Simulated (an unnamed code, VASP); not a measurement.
Pt3F in VASP and in the unnamed code

Contents of INCAR:

```
ALGO = Normal ; DIPOL = 0.5 0.5 0.322
EDIFF = 1E-7 ; ENCUT = 520
IDIPOL = 3 ; ISIF = 2
ISMEAR = 0 ; ISPIN = 2
LASPH = True ; LCHARG = False
LDIPOL = True ; LMAXMIX = 4
LORBIT = 11 ; LREAL = False
LWAVE = False ; MAGMOM = 0 0 0 1
NBANDS = 30 ; NELM = 150
PREC = Accurate ; SIGMA = 0.1
```

The input KPOINTS:

```
k-points
0
Gamma
  10 10 1
```

Contents of POSCAR:

```
Pt3F
1.0
    2.7531447025      0.0000000000      0.0000000000
    0.0000000000      2.7531447025      0.0000000000
    0.0000000000      0.0000000000     20.7717313221
Pt F
3 1
Direct
    0.5000000000      0.5000000000      0.1925694078
    0.0000000000      0.0000000000      0.2833832765
    0.5000000000      0.5000000000      0.3741494246
    1.0000000000      0.5000000000      0.4367344821
```

Input for the unnamed code:

```yaml
crystal:
  lattice:
    - [2.7531447025, 0.0, 0.0]
    - [0.0, 2.7531447025, 0.0]
    - [0.0, 0.0, 20.7717313221]
  atoms:
    - { symbol: Pt, position: [0.5, 0.5, 0.1925694078] }
    - { symbol: Pt, position: [0.0, 0.0, 0.2833832765] }
    - { symbol: Pt, position: [0.5, 0.5, 0.3741494246] }
    - { symbol: F, position: [1.0, 0.5, 0.4367344821], spin: 1.0 }
basis:
  ecutwfc: 420
kpoints:
  mp_grid: { grid: [10, 10, 1] }
hamiltonian:
  xc: lda
  pseudopotentials: { kind: paw, paw: { folder: soft_1 } }
scf:
  occupations: { method: gaussian, width: 0.1 }
output:
  forces: true
  eigenvalues: true
  populations: true
magnetization:
  spin_polarized: true
efield:
  axis: 3
  dipole_correction: true
  ramp_width: 0.04
```

Alike in both runs: task single point; functional LDA; k mesh 10 × 10 × 1; occupations gaussian, width 0.1 eV; collinear spin.

|  | VASP | unnamed code |
| --- | --- | --- |
| version | VASP 6.6.1 | unnamed code |
| potentials or method | VASP PAW LDA potentials, release 64 (Pt, F) | scalar-relativistic, plane waves, PAW |
| plane-wave cutoff (eV) | 520 | 420 |
| valence electrons in the cell | 37 | 61 |

```tsv
	VASP	unnamed code	unnamed code less VASP
gap on the k mesh at the Fermi level (eV)	none	none	-
rms of the force components (eV/Å)	1.821	1.703	-0.1183
net moment per atom (μB)	0.00	0.00	0.000
```

The unnamed code warns that its potentials were made for another functional, while VASP's fit it. LDA's correlation is that of Perdew and Zunger in VASP and of Perdew and Wang (1992) in the unnamed code. Atom by atom the forces differ by 0.119 eV/Å (rms over components). A gap of «none» marks a metal or a gap that the smearing closes. VASP's potentials hold 37 valence electrons a cell and the unnamed code's 61, so a difference there can come from the potentials and not from the codes. The unnamed code's warnings: seeded moment not kept.

Spin-orbit coupling is off throughout.

How long it took:

|  | VASP | unnamed code |
| --- | --- | --- |
| wall time | not given | 31 s |
| run on | 1 core | 1 thread |
| processor | Intel Xeon 6975P-C (Granite Rapids) | Intel Xeon 6975P-C (Granite Rapids) |
| launch command | `mpirun -np 1 vasp_std > vasp.out` | `dft run input.yaml --threads 1 --pin off --max-ram 3072MiB --backend cpu --events-out ev --progress --plain --runs-dir out` |

Each run was timed once on a host shared with other jobs, which can slow it. A run may also have computed things that aren't shown. The unnamed code was a development build.
